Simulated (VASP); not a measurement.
Crystal: LiH.

```
Li H
1.0
     0.00000    2.03675    2.03675
     2.03675    0.00000    2.03675
     2.03675    2.03675    0.00000
Li H
1 1
Direct
  0.00000 0.00000 0.00000
  0.50000 0.50000 0.50000
```

* Program: VASP 6.6.1
* Task: relaxation of cell and atoms
* Functional: PBE
* Potentials or basis: VASP PAW PBE potentials, release 64 (Li_sv, H)
* Cutoff: 750 eV
* k mesh: 10 × 10 × 10
* Occupations: gaussian, width 0.02 eV
* Spin: no spin polarisation

At the start: pressure -1.8 GPa; volume 8.45 Å³/atom.

**Question.** Where does the relaxation end?

**Answer.** Over 4 steps the energy falls by 2.6 meV/atom and the volume is 8.01 Å³/atom (-5.2 %); space group Fm-3m (No. 225, to 0.1 Å) before and after.

Step by step:
```csv
step,energy change (eV),largest force (eV/Å),pressure (GPa),volume (Å³)
1,0.0000,0.0000,-1.82,16.90
2,-0.0023,0.0000,-1.38,16.66
3,-0.0052,0.0000,-0.13,16.07
4,-0.0052,0.0000,0.01,16.01
```

Final structure:
```xyz
2
Lattice="0.0000 2.0005 2.0005 2.0005 0.0000 2.0005 2.0005 2.0005 0.0000" Properties=species:S:1:pos:R:3 pbc="T T T"
Li    2.0005    2.0005    0.0000
H     2.0005    2.0005    2.0005
```

Timing: the PBE cell relaxation behind this (2 atoms in its input) needed 52 s on one MPI rank of Intel Xeon 8481C. The command was `mpirun -np 1 vasp_std > vasp.out`. The host was shared, so the time is rough.
